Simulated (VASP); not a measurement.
# ZnSe (Imm2) in VASP: single point with PBE

Aim: the single point of ZnSe with PBE.

Everything below comes from runs of VASP 6.6.1. Logs are shortened: lines on timing, memory, paths and dates and some standing lists are left out, and cuts for length are marked.

## 1. The cell of the first run

It takes space group Imm2 (No. 44, orthorhombic). Conventional cell: a = 4.047 Å, b = 4.064 Å, c = 5.747 Å, α = 90.00°, β = 90.00°, γ = 90.00°. Zn (site symmetry mm2) has 4 Se at 2.48 to 2.49 Å within 3.3 Å. Se (site symmetry mm2) has 4 Zn at 2.48 to 2.49 Å within 3.3 Å.

## 2. Single point, PBE

Contents of INCAR:

```
SYSTEM = ZnSe
PREC = Accurate
ENCUT = 500
EDIFF = 1E-6
ISMEAR = 0
SIGMA = 0.01
LREAL = .FALSE.
LASPH = .TRUE.
NELM = 120
ALGO = Normal
ISIF = 2
LWAVE = .FALSE.
LCHARG = .FALSE.
GGA = PE
NBANDS = 26
GGA_COMPAT = .FALSE.
```

Contents of KPOINTS:

```
regular mesh
0
G
  4 2 4
  0 0 0
```

Contents of POSCAR:

```
ZnSe
1.0
    4.0637136913      0.0000000000      0.0000000000
    0.0000000000      5.7469590158      0.0000000000
    0.0000000000      0.0000000000      4.0468540841
Zn Se
2 2
Direct
    0.0000000000     -0.0003230530      0.0000000000
    0.5000000000      0.4996769470      0.5000000000
    0.0000000000      0.2503230530      0.5000000000
    0.5000000000      0.7503230530      0.0000000000
```

Potentials or basis: VASP PAW PBE potentials, release 64 (Zn, Se).

Run with:

```console
$ cat potpaw_PBE.64/Zn/POTCAR potpaw_PBE.64/Se/POTCAR > POTCAR
$ mpirun -np 1 vasp_std > vasp.out
```

OUTCAR:

```text
SYSTEM = ZnSe
   PREC = Accurate
   ENCUT = 500
   EDIFF = 1E-6
   ISMEAR = 0
   LREAL = .FALSE.
   LASPH = .TRUE.
   NELM = 120
   ISIF = 2
   GGA = PE

 ion  position               nearest neighbor table
   1  0.000  1.000  0.000-   3 2.48   3 2.48   4 2.49   4 2.49
   2  0.500  0.500  0.500-   4 2.48   4 2.48   3 2.49   3 2.49
   3  0.000  0.250  0.500-   1 2.48   1 2.48   2 2.49   2 2.49
   4  0.500  0.750  0.000-   2 2.48   2 2.48   1 2.49   1 2.49

  LATTYP: Found a simple orthorhombic cell.
 ALAT       =     4.0468540841
 B/A-ratio  =     1.0041661021
 C/A-ratio  =     1.4201053204

  Lattice vectors:

 A1 = (   0.0000000000,   0.0000000000,   4.0468540841)
 A2 = (   4.0637136913,   0.0000000000,   0.0000000000)
 A3 = (   0.0000000000,   5.7469590158,   0.0000000000)

Analysis of symmetry for initial positions (statically):
=====================================================================
 Subroutine PRICEL returns following result:

  LATTYP: Found a body centered orthorhombic cell.
 ALAT       =     4.0468540841
 B/A-ratio  =     1.0041661021
 C/A-ratio  =     1.4201053204

  Lattice vectors:

 A1 = (  -2.0318568456,  -2.8734795079,  -2.0234270420)
 A2 = (   2.0318568456,  -2.8734795079,   2.0234270420)
 A3 = (  -2.0318568456,   2.8734795079,   2.0234270420)

   2 primitive cells build up your supercell.

 Routine SETGRP: Setting up the symmetry group for a
 simple orthorhombic supercell.

 Subroutine GETGRP returns: Found  4 space group operations
 (whereof  4 operations were pure point group operations)
 out of a pool of  8 trial point group operations.

The static configuration has the point symmetry C_2v.

Analysis of symmetry for dynamics (positions and initial velocities):
=====================================================================
 Subroutine PRICEL returns following result:

  LATTYP: Found a body centered orthorhombic cell.
 ALAT       =     4.0468540841
 B/A-ratio  =     1.0041661021
 C/A-ratio  =     1.4201053204

  Lattice vectors:

 A1 = (  -2.0318568456,  -2.8734795079,  -2.0234270420)
 A2 = (   2.0318568456,  -2.8734795079,   2.0234270420)
 A3 = (  -2.0318568456,   2.8734795079,   2.0234270420)

   2 primitive cells build up your supercell.

 Routine SETGRP: Setting up the symmetry group for a
 simple orthorhombic supercell.

 Subroutine GETGRP returns: Found  4 space group operations
 (whereof  4 operations were pure point group operations)
 out of a pool of  8 trial point group operations.

The dynamic configuration has the point symmetry C_2v.

 Subroutine INISYM returns: Found  4 space group operations
 (whereof  4 operations are pure point group operations),
 and found     2 'primitive' translations

----------------------------------------------------------------------------------------

                                     Primitive cell

  volume of cell :      47.2551

  direct lattice vectors                    reciprocal lattice vectors
    -2.031856846 -2.873479508 -2.023427042    -0.246080328 -0.174005069  0.000000000
     2.031856846 -2.873479508  2.023427042    -0.000000000 -0.174005069  0.247105524
    -2.031856846  2.873479508  2.023427042    -0.246080328  0.000000000  0.247105524

  length of vectors
     4.059505354  4.059505354  4.059505354     0.301385620  0.302223269  0.348735814

  position of ions in fractional coordinates (direct lattice)
     0.000323053  0.000323053  0.000000000
     0.749676947  0.249676947  0.500000000

  ion indices of the primitive-cell ions
   primitive index   ion index
                 1           1
                 2           4

----------------------------------------------------------------------------------------

 KPOINTS: regular mesh

Automatic generation of k-mesh.
 Grid dimensions read from file:
 generate k-points for:    4    2    4

 Generating k-lattice:

  Cartesian coordinates                     Fractional coordinates (reciprocal lattice)
     0.061520082  0.000000000  0.000000000     0.250000000  0.000000000  0.000000000
     0.000000000  0.087002534  0.000000000     0.000000000  0.500000000  0.000000000
     0.000000000  0.000000000  0.061776381     0.000000000  0.000000000  0.250000000

  Length of vectors
     0.061520082  0.087002534  0.061776381

  Shift w.r.t. Gamma in fractional coordinates (k-lattice)
     0.000000000  0.000000000  0.000000000

 Subroutine IBZKPT returns following result:
 ===========================================

 Found     18 irreducible k-points:

 Following reciprocal coordinates:
            Coordinates               Weight
  0.000000  0.000000  0.000000      1.000000
  0.250000  0.000000  0.000000      2.000000
  0.500000  0.000000  0.000000      1.000000
  0.000000  0.500000  0.000000      1.000000
  0.250000  0.500000  0.000000      2.000000
  0.500000  0.500000  0.000000      1.000000
[... 10 lines left out ...]
  0.250000  0.500000  0.500000      2.000000
  0.500000  0.500000  0.500000      1.000000
   k-points           NKPTS =     18   k-points in BZ     NKDIM =     18   number of bands    NBANDS=     26
   number of dos      NEDOS =    301   number of ions     NIONS =      4
   total plane-waves  NPLWV =  37800
   dimension x,y,z NGX =    30 NGY =   42 NGZ =   30
   dimension x,y,z NGXF=    60 NGYF=   84 NGZF=   60
   ions per type =               2   2
   NGX,Y,Z   is equivalent  to a cutoff of  12.27, 12.15, 12.32 a.u.
   NGXF,Y,Z  is equivalent  to a cutoff of  24.55, 24.30, 24.65 a.u.
 SYSTEM =  ZnSe
   PREC   = accura    normal or accurate (medium, high low for compatibility)
   ISTART =      0    job   : 0-new  1-cont  2-samecut
   ICHARG =      2    charge: 1-file 2-atom 10-const
   ISPIN  =      1    spin polarized calculation?
   LNONCOLLINEAR =      F non collinear calculations
   LSORBIT =      F    spin-orbit coupling
   LASPH  =      T    aspherical Exc in radial PAW
   ENCUT  =  500.0 eV  36.75 Ry    6.06 a.u.   7.41 10.48  7.38*2*pi/ulx,y,z
   NELM   =    120;   NELMIN=  2; NELMDL= -5     # of ELM steps
   EDIFF  = 0.1E-05   stopping-criterion for ELM
   LREAL  =      F    real-space projection
   EDIFFG = 0.1E-04   stopping-criterion for IOM
   NSW    =      0    number of steps for IOM
   IBRION =     -1    ionic relax: 0-MD 1-quasi-New 2-CG
   NFREE  =      0    steps in history (QN), initial steepest desc. (CG)
   ISIF   =      2    stress and relaxation
   ISYM   =      2    0-nonsym 1-usesym 2-fastsym
   POTIM  = 0.5000    time-step for ionic-motion
   TEBEG  =    0.0;   TEEND  =   0.0 temperature during run
   PSTRESS=    0.0 pullay stress
   NELECT =      36.0000    total number of electrons
   NUPDOWN=      -1.0000    fix difference up-down
   EMIN   =  10.00;   EMAX   =-10.00  energy-range for DOS
   EFERMI =   0.00;   METHOD = LEGACY
   ISMEAR =     0;   SIGMA  =   0.01  broadening in eV -4-tet -1-fermi 0-gaus
   EFERMI_NEDOS =   21; number of points for ismear=-14 and -15
   IALGO  =     38    algorithm
   IMIX   =      4    mixing-type and parameters
     AMIX     =   0.40;   BMIX     =  1.00
     AMIX_MAG =   1.60;   BMIX_MAG =  1.00
  volume/ion in A,a.u.               =      23.63       159.45
  Fermi-wavevector in a.u.,A,eV,Ry     =   1.186723  2.242582 19.161246  1.408312
  Thomas-Fermi vector in A             =   2.322890
   LORBIT       =      0    0 simple, 1 ext, 2 COOP (PROOUT), +10 PAW based schemes
   GGA     = PE    functional components
   LHFCALC =     F    Hartree Fock is set to
   AEXX    =    0.0000 exact exchange contribution
   IVDW    =     0    specifies the selected vdW correction
   LEPSILON=     F    determine dielectric tensor
   LRPA    =     F    only Hartree local field effects (RPA)
 non-spin polarized calculation
 Gauss-broadening in eV      SIGMA  =   0.01
  energy-cutoff  :      500.00
  volume of cell :       94.51
 maximum number of plane-waves:      2421
 NGX is ok and might be reduce to    30
   NGX = 15   NGY = 21   NGZ = 15

 number of electron      36.0000005 magnetization

 Free energy of the ion-electron system (eV)
  ---------------------------------------------------
  ext. energy  EPLUGINS =         0.00000000
  ---------------------------------------------------
  free energy    TOTEN  =       -12.01305686 eV

  energy without entropy =      -12.01305686  energy(sigma->0) =      -12.01305686

 E-fermi :   1.3688     XC(G=0):  -9.1457

 val. band max:        1.3244246756   @ k =   0.0000   0.0000   0.0000
 cond. band min:       2.4453999496   @ k =   0.0000   0.0000   0.0000
 fundamental gap:      1.1209752740
 Fermi energy:         1.3688366920

 k-point     1 :       0.0000    0.0000    0.0000
  band No.  band energies     occupation
      1     -11.7131      2.00000
      2     -10.7408      2.00000
      3      -5.1199      2.00000
      4      -5.1187      2.00000
      5      -5.1186      2.00000
      6      -5.0695      2.00000
[... 18 lines left out ...]
     25      11.0884      0.00000
     26      11.7682      0.00000

 k-point     2 :       0.2500    0.0000    0.0000
  band No.  band energies     occupation
      1     -11.4769      2.00000
      2     -10.7604      2.00000
      3      -5.0938      2.00000
      4      -5.0871      2.00000
      5      -5.0725      2.00000
      6      -5.0284      2.00000
[... 18 lines left out ...]
     25      10.2377      0.00000
     26      10.4547      0.00000

 k-point     3 :       0.5000    0.0000    0.0000
  band No.  band energies     occupation
      1     -11.0052      2.00000
      2     -11.0052      2.00000
      3      -5.0259      2.00000
      4      -5.0259      2.00000
      5      -5.0127      2.00000
      6      -5.0127      2.00000
[... 398 lines left out ...]
 k-point    17 :       0.2500    0.5000    0.5000
  band No.  band energies     occupation
      1     -10.8620      2.00000
      2     -10.8620      2.00000
      3      -5.0207      2.00000
      4      -5.0207      2.00000
      5      -4.9907      2.00000
      6      -4.9907      2.00000
[... 18 lines left out ...]
     25       9.8569      0.00000
     26       9.8569      0.00000

 k-point    18 :       0.5000    0.5000    0.5000
  band No.  band energies     occupation
      1     -10.7336      2.00000
      2     -10.7336      2.00000
      3      -5.0031      2.00000
      4      -5.0031      2.00000
      5      -4.9334      2.00000
      6      -4.9334      2.00000
[... 18 lines left out ...]
     25       9.0008      0.00000
     26       9.0008      0.00000

------------------------ aborting loop because EDIFF is reached ----------------------------------------

  FORCE on cell =-STRESS in cart. coord.  units (eV):
  Direction    XX          YY          ZZ          XY          YZ          ZX
  --------------------------------------------------------------------------------------
  -------------------------------------------------------------------------------------
  Total        0.0417881     -0.1449818      0.2296290      0.0000000      0.0000000      0.0000000
  in kB        0.7084102     -2.4577924      3.8927690      0.0000000      0.0000000      0.0000000
  external PRESSURE =       0.7144623 kB  Pullay stress =       0.0000000 kB

 VOLUME and BASIS-vectors are now :
 -----------------------------------------------------------------------------
  energy-cutoff  :      500.00
  volume of cell :       94.51
      direct lattice vectors                 reciprocal lattice vectors
     4.063713691  0.000000000  0.000000000     0.246080328  0.000000000  0.000000000
     0.000000000  5.746959016  0.000000000     0.000000000  0.174005069  0.000000000
     0.000000000  0.000000000  4.046854084     0.000000000  0.000000000  0.247105524

 POSITION                                       TOTAL-FORCE (eV/Angst)
 -----------------------------------------------------------------------------------
      0.00000      5.74510      0.00000        -0.000000     -0.000581      0.000000
      2.03186      2.87162      2.02343        -0.000000     -0.000581      0.000000
      0.00000      1.43860      2.02343         0.000000      0.000581     -0.000000
      2.03186      4.31208      0.00000        -0.000000      0.000581     -0.000000
 -----------------------------------------------------------------------------------
    total drift:                                0.000000     -0.000436     -0.000006

  FREE ENERGIE OF THE ION-ELECTRON SYSTEM (eV)
  ---------------------------------------------------
  free  energy   TOTEN  =       -12.0130568606 eV

  energy  without entropy=      -12.0130568606  energy(sigma->0) =      -12.01305686
```

Run time: 42 s. Hardware: 1 thread of Intel Xeon (Emerald Rapids), shared host; peak memory 0.2 GiB.

Results:

```
Free energy            : -12.0131 eV
Pressure               : 0.1 GPa
Band gap on the k mesh : 1.12 eV
```

Levels at points of the mesh, in eV from the valence-band top:
| k point | band 15 | band 16 | band 17 | band 18 | band 19 | band 20 | band 21 | band 22 |
| --- | --- | --- | --- | --- | --- | --- | --- | --- |
| (0.00, 0.00, 0.00) | -2.04 | -0.02 | -0.02 | 0.00 | 1.12 | 3.05 | 3.45 | 5.76 |
| (0.50, 0.00, 0.00) | -2.42 | -2.42 | -0.85 | -0.85 | 4.05 | 4.05 | 6.32 | 6.32 |
| (0.00, 0.50, 0.00) | -1.20 | -1.20 | -1.16 | -1.16 | 3.81 | 3.81 | 4.03 | 4.03 |
| (0.50, 0.50, 0.00) | -0.83 | -0.83 | -0.81 | -0.81 | 2.47 | 2.47 | 6.36 | 6.36 |
| (0.00, 0.00, 0.50) | -2.41 | -2.41 | -0.87 | -0.87 | 4.00 | 4.00 | 6.32 | 6.32 |
| (0.50, 0.00, 0.50) | -2.07 | -2.07 | -2.07 | -2.07 | 3.04 | 3.04 | 3.43 | 3.43 |
| (0.00, 0.50, 0.50) | -0.84 | -0.84 | -0.84 | -0.84 | 2.44 | 2.44 | 6.35 | 6.35 |
| (0.50, 0.50, 0.50) | -2.63 | -2.63 | -2.51 | -2.51 | 5.35 | 5.35 | 5.45 | 5.45 |

Caveat: the k points lie up to 0.55 Å⁻¹ apart.
